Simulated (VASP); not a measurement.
# AlFe (Pm-3m) in VASP: single point with PBEsol

Aim: the single point of AlFe with PBEsol.

Program: VASP 6.6.1. These are calculated values, not measurements. Logs are shortened: lines on timing, memory, paths and dates and some standing lists are left out, and cuts for length are marked.

### 1 The cell of the first run

It takes space group Pm-3m (No. 221, cubic). Conventional cell: a = 2.934 Å, b = 2.934 Å, c = 2.934 Å, α = 90.00°, β = 90.00°, γ = 90.00°. Al (site symmetry m-3m) has 8 Fe at 2.54 Å and 6 Al at 2.93 Å within 3.4 Å. Fe (site symmetry m-3m) has 8 Al at 2.54 Å and 6 Fe at 2.93 Å within 3.4 Å.

### 2 Single point, PBEsol

Contents of POSCAR:

```
AlFe
1.0
    2.9338220000      0.0000000000      0.0000000000
    0.0000000000      2.9338220000      0.0000000000
    0.0000000000      0.0000000000      2.9338220000
Al Fe
1 1
Direct
    0.0000000000      0.0000000000      0.0000000000
    0.5000000000      0.5000000000      0.5000000000
```

Contents of INCAR.step1:

```
PREC = Accurate
ENCUT = 520
EDIFF = 1E-6
ISMEAR = -1
SIGMA = 0.1
LREAL = False
LASPH = True
NELM = 120
ALGO = Normal
ISIF = 2
LWAVE = False
LCHARG = True
LMAXMIX = 4
GGA = PS
NBANDS = 12
GGA_COMPAT = False
NEDOS = 2001
LORBIT = 11
```

Contents of KPOINTS.step1:

```
regular mesh
0
Gamma
  11 11 11
```

Contents of INCAR.step2:

```
PREC = Accurate
ENCUT = 520
EDIFF = 1E-6
ISMEAR = -5
SIGMA = 0.1
LREAL = False
LASPH = True
NELM = 120
ALGO = Normal
ISIF = 2
LWAVE = False
LCHARG = False
LMAXMIX = 4
GGA = PS
LORBIT = 11
NBANDS = 12
NEDOS = 2001
ICHARG = 11
GGA_COMPAT = False
```

Contents of KPOINTS.step2:

```
regular mesh
0
Gamma
  17 17 17
```

Potentials or basis: VASP PAW PBE potentials, release 64 (Al, Fe).

Launch:

```sh
cat potpaw_PBE.64/Al/POTCAR potpaw_PBE.64/Fe/POTCAR > POTCAR
cp INCAR.step1 INCAR
cp KPOINTS.step1 KPOINTS
mpirun -np 1 vasp_std > vasp.out
cp INCAR.step2 INCAR
cp KPOINTS.step2 KPOINTS
mpirun -np 1 vasp_std > vasp.out
```

OUTCAR:

```text
PREC = Accurate
   ENCUT = 520
   EDIFF = 1E-6
   ISMEAR = -5
   LREAL = False
   LASPH = True
   NELM = 120
   ISIF = 2
   GGA = PS
   LORBIT = 11
   ICHARG = 11

 ion  position               nearest neighbor table
   1  0.000  0.000  0.000-   2 2.54   2 2.54   2 2.54   2 2.54   2 2.54   2 2.54   2 2.54   2 2.54

   2  0.500  0.500  0.500-   1 2.54   1 2.54   1 2.54   1 2.54   1 2.54   1 2.54   1 2.54   1 2.54

  LATTYP: Found a simple cubic cell.
 ALAT       =     2.9338220000

  Lattice vectors:

 A1 = (   2.9338220000,   0.0000000000,   0.0000000000)
 A2 = (   0.0000000000,   2.9338220000,   0.0000000000)
 A3 = (   0.0000000000,   0.0000000000,   2.9338220000)

Analysis of symmetry for initial positions (statically):
=====================================================================
 Subroutine PRICEL returns:
 Original cell was already a primitive cell.

 Routine SETGRP: Setting up the symmetry group for a
 simple cubic supercell.

 Subroutine GETGRP returns: Found 48 space group operations
 (whereof 48 operations were pure point group operations)
 out of a pool of 48 trial point group operations.

The static configuration has the point symmetry O_h .

Analysis of symmetry for dynamics (positions and initial velocities):
=====================================================================
 Subroutine PRICEL returns:
 Original cell was already a primitive cell.

 Routine SETGRP: Setting up the symmetry group for a
 simple cubic supercell.

 Subroutine GETGRP returns: Found 48 space group operations
 (whereof 48 operations were pure point group operations)
 out of a pool of 48 trial point group operations.

The dynamic configuration has the point symmetry O_h .

 Subroutine INISYM returns: Found 48 space group operations
 (whereof 48 operations are pure point group operations),
 and found     1 'primitive' translations

----------------------------------------------------------------------------------------

                                     Primitive cell

  volume of cell :      25.2523

  direct lattice vectors                    reciprocal lattice vectors
     2.933822000  0.000000000  0.000000000     0.340852308  0.000000000  0.000000000
     0.000000000  2.933822000  0.000000000     0.000000000  0.340852308  0.000000000
     0.000000000  0.000000000  2.933822000     0.000000000  0.000000000  0.340852308

  length of vectors
     2.933822000  2.933822000  2.933822000     0.340852308  0.340852308  0.340852308

  position of ions in fractional coordinates (direct lattice)
     0.000000000  0.000000000  0.000000000
     0.500000000  0.500000000  0.500000000

  ion indices of the primitive-cell ions
   primitive index   ion index
                 1           1
                 2           2

----------------------------------------------------------------------------------------

 KPOINTS: regular mesh

Automatic generation of k-mesh.
 Grid dimensions read from file:
 generate k-points for:   17   17   17

 Generating k-lattice:

  Cartesian coordinates                     Fractional coordinates (reciprocal lattice)
     0.020050136  0.000000000  0.000000000     0.058823529  0.000000000  0.000000000
     0.000000000  0.020050136  0.000000000     0.000000000  0.058823529  0.000000000
     0.000000000  0.000000000  0.020050136     0.000000000  0.000000000  0.058823529

  Length of vectors
     0.020050136  0.020050136  0.020050136

  Shift w.r.t. Gamma in fractional coordinates (k-lattice)
     0.000000000  0.000000000  0.000000000

 TETIRR: Found   2433 inequivalent tetrahedra from    29478

 Subroutine IBZKPT returns following result:
 ===========================================

 Found    165 irreducible k-points:

 Following reciprocal coordinates:
            Coordinates               Weight
  0.000000  0.000000  0.000000      1.000000
  0.058824  0.000000  0.000000      6.000000
  0.117647  0.000000  0.000000      6.000000
  0.176471  0.000000  0.000000      6.000000
  0.235294  0.000000  0.000000      6.000000
  0.294118  0.000000  0.000000      6.000000
[... 16 lines left out ...]
  0.411765  0.117647  0.000000     24.000000
  0.470588  0.117647  0.000000     24.000000
 [... further k-points ...]
   k-points           NKPTS =    165   k-points in BZ     NKDIM =    165   number of bands    NBANDS=     12
   number of dos      NEDOS =   2001   number of ions     NIONS =      2
   total plane-waves  NPLWV =  13824
   dimension x,y,z NGX =    24 NGY =   24 NGZ =   24
   dimension x,y,z NGXF=    48 NGYF=   48 NGZF=   48
   ions per type =               1   1
   NGX,Y,Z   is equivalent  to a cutoff of  13.60, 13.60, 13.60 a.u.
   NGXF,Y,Z  is equivalent  to a cutoff of  27.20, 27.20, 27.20 a.u.
 SYSTEM =  unknown system
   PREC   = accura    normal or accurate (medium, high low for compatibility)
   ISTART =      0    job   : 0-new  1-cont  2-samecut
   ICHARG =     11    charge: 1-file 2-atom 10-const
   ISPIN  =      1    spin polarized calculation?
   LNONCOLLINEAR =      F non collinear calculations
   LSORBIT =      F    spin-orbit coupling
   LASPH  =      T    aspherical Exc in radial PAW
   ENCUT  =  520.0 eV  38.22 Ry    6.18 a.u.   5.45  5.45  5.45*2*pi/ulx,y,z
   NELM   =    120;   NELMIN=  2; NELMDL=  0     # of ELM steps
   EDIFF  = 0.1E-05   stopping-criterion for ELM
   LREAL  =      F    real-space projection
   EDIFFG = 0.1E-04   stopping-criterion for IOM
   NSW    =      0    number of steps for IOM
   IBRION =     -1    ionic relax: 0-MD 1-quasi-New 2-CG
   NFREE  =      0    steps in history (QN), initial steepest desc. (CG)
   ISIF   =      2    stress and relaxation
   ISYM   =      2    0-nonsym 1-usesym 2-fastsym
   POTIM  = 0.5000    time-step for ionic-motion
   TEBEG  =    0.0;   TEEND  =   0.0 temperature during run
   PSTRESS=    0.0 pullay stress
   NELECT =      11.0000    total number of electrons
   NUPDOWN=      -1.0000    fix difference up-down
   EMIN   =  10.00;   EMAX   =-10.00  energy-range for DOS
   EFERMI =   0.00;   METHOD = LEGACY
   ISMEAR =    -5;   SIGMA  =   0.10  broadening in eV -4-tet -1-fermi 0-gaus
   EFERMI_NEDOS =   21; number of points for ismear=-14 and -15
   IALGO  =     38    algorithm
   IMIX   =      4    mixing-type and parameters
     AMIX     =   0.40;   BMIX     =  1.00
     AMIX_MAG =   1.60;   BMIX_MAG =  1.00
  volume/ion in A,a.u.               =      12.63        85.21
  Fermi-wavevector in a.u.,A,eV,Ry     =   1.241001  2.345151 20.954092  1.540082
  Thomas-Fermi vector in A             =   2.375417
   LORBIT       =     11    0 simple, 1 ext, 2 COOP (PROOUT), +10 PAW based schemes
   GGA     = PS    functional components
   LHFCALC =     F    Hartree Fock is set to
   AEXX    =    0.0000 exact exchange contribution
   IVDW    =     0    specifies the selected vdW correction
   LEPSILON=     F    determine dielectric tensor
   LRPA    =     F    only Hartree local field effects (RPA)
 non-spin polarized calculation
 Fermi weights with tetrahedron method with Bloechl corrections
  energy-cutoff  :      520.00
  volume of cell :       25.25
 maximum number of plane-waves:       705
 NGX is ok and might be reduce to    24

 number of electron      11.0000001 magnetization

 Free energy of the ion-electron system (eV)
  ---------------------------------------------------
  ext. energy  EPLUGINS =         0.00000000
  ---------------------------------------------------
  free energy    TOTEN  =       -13.58368602 eV

  energy without entropy =      -13.58368602  energy(sigma->0) =      -13.58368602

 E-fermi :   7.1546     XC(G=0): -11.9686

 val. band max:        7.1698607247   @ k =   0.1176   0.0000   0.0000
 cond. band min:       7.1695320345   @ k =   0.4118   0.1176   0.1176
 fundamental gap:     -0.0003286902
 Fermi energy:         7.1546090660

 k-point     1 :       0.0000    0.0000    0.0000
  band No.  band energies     occupation
      1      -2.7809      2.00000
      2       5.1370      2.00000
      3       5.1370      2.00000
      4       7.3162      0.00000
      5       7.3162      0.00000
      6       7.3162      0.00000
      7      13.2876      0.00000
      8      13.2876      0.00000
      9      13.2876      0.00000
     10      16.3296      0.00000
     11      16.3296      0.00000
     12      21.7218      0.00000

 k-point     2 :       0.0588    0.0000    0.0000
  band No.  band energies     occupation
      1      -2.7188      2.00000
      2       5.1288      2.00000
      3       5.1553      2.00000
      4       7.2773     -0.15605
      5       7.2773     -0.03241
      6       7.3201      0.00000
      7      12.7156      0.00000
      8      13.3798      0.00000
      9      13.3798      0.00000
     10      16.3168      0.00000
     11      16.8550      0.00000
     12      21.9286      0.00000

 k-point     3 :       0.1176    0.0000    0.0000
  band No.  band energies     occupation
      1      -2.5331      2.00000
      2       5.0903      2.00000
      3       5.2083      2.00000
      4       7.1699      1.11688
      5       7.1699      0.71292
      6       7.3312      0.00000
      7      11.6121      0.00000
      8      13.6474      0.00000
      9      13.6474      0.00000
     10      16.2787      0.00000
     11      17.7950      0.00000
     12      22.5812      0.00000
[... 286 lines left out ...]
 k-point    23 :       0.4118    0.1176    0.0000
  band No.  band energies     occupation
      1       0.3166      2.00000
      2       2.8767      2.00000
      3       5.7191      2.00000
      4       6.3391      2.00000
      5       6.4782      2.00000
      6       7.3047     -0.07879
      7       8.3780      0.00000
      8      14.3736      0.00000
      9      16.5913      0.00000
     10      17.1346      0.00000
     11      19.0238      0.00000
     12      20.0502      0.00000

 k-point    24 :       0.4706    0.1176    0.0000
  band No.  band energies     occupation
      1       1.0863      2.00000
      2       2.0423      2.00000
      3       5.7820      2.00000
      4       6.2861      2.00000
      5       6.4280      2.00000
      6       7.3137     -0.03887
      7       8.2910      0.00000
      8      14.8198      0.00000
      9      16.2767      0.00000
     10      18.0107      0.00000
     11      18.7394      0.00000
     12      19.0267      0.00000

 [... further k-points ...]
[... 5 lines left out ...]
  --------------------------------------------------------------------------------------
  -------------------------------------------------------------------------------------
  Total       -2.6662474     -2.6662474     -2.6662474     -0.0000000     -0.0000000      0.0000000
  in kB     -169.1647014   -169.1647014   -169.1647014     -0.0000000     -0.0000000      0.0000000
  external PRESSURE =    -169.1647014 kB  Pullay stress =       0.0000000 kB

 VOLUME and BASIS-vectors are now :
 -----------------------------------------------------------------------------
  energy-cutoff  :      520.00
  volume of cell :       25.25
      direct lattice vectors                 reciprocal lattice vectors
     2.933822000  0.000000000  0.000000000     0.340852308  0.000000000  0.000000000
     0.000000000  2.933822000  0.000000000     0.000000000  0.340852308  0.000000000
     0.000000000  0.000000000  2.933822000     0.000000000  0.000000000  0.340852308

 POSITION                                       TOTAL-FORCE (eV/Angst)
 -----------------------------------------------------------------------------------
      0.00000      0.00000      0.00000         0.000000      0.000000      0.000000
      1.46691      1.46691      1.46691         0.000000      0.000000      0.000000
 -----------------------------------------------------------------------------------
    total drift:                                0.000000     -0.000000     -0.000000

  FREE ENERGIE OF THE ION-ELECTRON SYSTEM (eV)
  ---------------------------------------------------
  free  energy   TOTEN  =       -13.5836860249 eV

  energy  without entropy=      -13.5836860249  energy(sigma->0) =      -13.58368602

 total charge

# of ion       s       p       d       tot
------------------------------------------
    1        0.392   0.409   0.000   0.801
    2        0.411   0.452   6.446   7.309
--------------------------------------------------
tot          0.802   0.861   6.446   8.110
```

It took 48 s on 1 thread of Intel Xeon 8259CL, shared host; peak memory 0.18 GiB.

What came out:

```yaml
Valence_electrons_inside_the_program's_atomic_spheres: Al 0.80; Fe 7.31
```

Caveat: the PAW data sets were made with another functional, which shifts forces and pressure a little; the run has no spin polarisation. Spin polarisation is off, so any magnetic state and its effect on volume and gap are missing.
